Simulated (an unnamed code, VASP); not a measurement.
## One calculation of LiMgBN2, two programs

The input INCAR:

```
PREC = Accurate
ENCUT = 520
EDIFF = 1E-7
ISMEAR = 0
SIGMA = 0.01
LREAL = False
LASPH = True
NELM = 60
ALGO = Normal
ISIF = 2
LWAVE = False
LCHARG = True
GGA = PE
LELF = True
LVHAR = True
NBANDS = 17
```

KPOINTS

```
Automatic mesh
0
Gamma
  8 8 8
```

The input POSCAR:

```
LiMgBN2
1.0
   -1.9041716942      1.9041716942      4.4458474022
    1.9041716942     -1.9041716942      4.4458474022
    1.9041716942      1.9041716942     -4.4458474022
Li Mg B N
1 1 1 2
Direct
    0.2500000000      0.7500000000      0.5000000000
    0.7500000000      0.2500000000      0.5000000000
    0.5000000000      0.5000000000      0.0000000000
    0.6512286241      0.6512286241      0.0000000000
    0.3487713759      0.3487713759      0.0000000000
```

Input for the unnamed code:

```yaml
crystal:
  lattice:
    - [-1.9041716942, 1.9041716942, 4.4458474022]
    - [1.9041716942, -1.9041716942, 4.4458474022]
    - [1.9041716942, 1.9041716942, -4.4458474022]
  atoms:
    - { symbol: Li, position: [0.25, 0.75, 0.5] }
    - { symbol: Mg, position: [0.75, 0.25, 0.5] }
    - { symbol: B, position: [0.5, 0.5, 0.0] }
    - { symbol: "N", position: [0.6512286241, 0.6512286241, 0.0] }
    - { symbol: "N", position: [0.3487713759, 0.3487713759, 0.0] }
kpoints:
  mp_grid: { grid: [8, 8, 8] }
hamiltonian:
  xc: pbe
scf:
  occupations: { method: fixed }
  n_extra_bands: 5
output:
  forces: true
  stress: true
  eigenvalues: true
```

Alike in both runs: task single point; functional PBE; k mesh 8 × 8 × 8; no spin polarisation.

```csv
,VASP,unnamed code
version,VASP 6.6.1,unnamed code
potentials or method,"VASP PAW PBE potentials, release 64 (Li_sv, Mg, B, N)","plane waves, PAW"
plane-wave cutoff (eV),520,420
occupations,"gaussian, width 0.01 eV",fixed
valence electrons in the cell,18,26
```

|  | VASP | unnamed code | unnamed code less VASP |
| --- | --- | --- | --- |
| gap on the k mesh at the Fermi level (eV) | 2.62 | 2.62 | +0.005 |

VASP's potentials hold 18 valence electrons a cell and the unnamed code's 26, so a difference there can come from the potentials and not from the codes.

Noted on VASP's run: the cutoff is under 1.25 times that of the potentials, so the pressure is a little rough.

How long it took:

- unnamed code: 3.1 s of wall time on 2 threads of an Arm Neoverse V2, started by `dft run input.yaml --threads 2 --pin off --max-ram 3686MiB --backend cpu --events-out ev --progress --plain --runs-dir out`.

Each run was timed once on a shared host, so it is rough. A run may also have computed things that aren't shown. The unnamed code was a development build.
